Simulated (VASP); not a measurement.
Input of a VASP 6.6.1 run:

File INCAR:

```
PREC = Accurate
ENCUT = 600
EDIFF = 1E-6
ISMEAR = 0
SIGMA = 0.1
LREAL = False
LASPH = True
NELM = 120
ALGO = Normal
ISIF = 2
LWAVE = False
LCHARG = False
GGA = PE
NBANDS = 13
GGA_COMPAT = False
```

KPOINTS

```
Automatic mesh
0
Gamma
  10 10 10
```

Contents of POSCAR:

```
O
1.0
    0.0000000000      2.1708564400      2.1708564400
    2.1708564400      0.0000000000      2.1708564400
    2.1708564400      2.1708564400      0.0000000000
O
2
Direct
    0.2500000000      0.2500000000      0.2500000000
    0.0000000000      0.0000000000      0.0000000000
```

Potentials or basis: VASP PAW PBE potentials, release 64 (O).

Run with:

```console
$ cat potpaw_PBE.64/O/POTCAR > POTCAR
$ mpirun -np 1 vasp_std > vasp.out
```

(1) What does it give for the pressure?

(2) Predict the band gap on the k mesh.

Answers

(1) 5.4 GPa.

(2) zero (bands 6 and 7 overlap by 1.13 eV).

Caveat: the cell stands under pressure.

Timing: the PBE single point behind this (2 atoms in its input) took 8.5 s of wall time on one MPI rank of Intel Xeon Platinum 8488C (Sapphire Rapids). The host was shared with other jobs, which can slow a run.
